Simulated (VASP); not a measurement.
Write the native input for VASP 6.6.1 that does the following.

* Task: single point
* Functional: LDA
* Potentials or basis: VASP PAW LDA potentials, release 64 (Ta_pv)
* Cutoff: 500 eV
* k mesh: 18 × 18 × 18
* Occupations: gaussian, width 0.1 eV
* Spin: no spin polarisation
* Dipole correction: no
* Further INCAR settings: ALGO = Normal; EDIFF = 1e-06; NBANDS = 12

The structure of Ta lies in POSCAR:

```
Ta
1.0
   -1.6424483341      1.6424483341      1.6424483341
    1.6424483341     -1.6424483341      1.6424483341
    1.6424483341      1.6424483341     -1.6424483341
Ta
1
Direct
    0.0000000000      0.0000000000      0.0000000000
```

One way to write it, as run:

INCAR

```
SYSTEM = Ta
PREC     = Accurate       ! precision mode
ENCUT    = 500            ! plane-wave cutoff, eV
EDIFF    = 1E-6           ! SCF threshold, eV
ISMEAR   = 0              ! smearing method
SIGMA    = 0.1            ! smearing width, eV
LREAL    = .FALSE.        ! projectors in reciprocal space
LASPH    = .TRUE.         ! aspherical terms in the spheres
NELM     = 120            ! most SCF steps
ALGO     = Normal         ! electronic algorithm
ISIF     = 2              ! what is computed and relaxed
LWAVE    = .FALSE.        ! write WAVECAR
LCHARG   = .FALSE.        ! write CHGCAR
GGA      = CA             ! functional
NBANDS   = 12             ! bands
GGA_COMPAT= .FALSE.
```

KPOINTS

```
Automatic mesh
0
G
  18 18 18
  0 0 0
```

Potentials or basis: VASP PAW LDA potentials, release 64 (Ta_pv).

The run is started by

```console
$ cat potpaw_LDA.64/Ta_pv/POTCAR > POTCAR
$ mpirun -np 1 vasp_std > vasp.out
```

Results of the run:

- Pressure: -5.4 GPa
- Band gap on the k mesh: zero (an odd number of electrons rules out a gap without spin polarisation)

Caveat: the cell stands under tension; spin-orbit coupling is left out, which moves the levels of the heavy elements.

Run time: 16 s on 1 thread of Intel(R) Xeon(R) Processor (Emerald Rapids), on a shared host, peak memory 0.16 GiB.
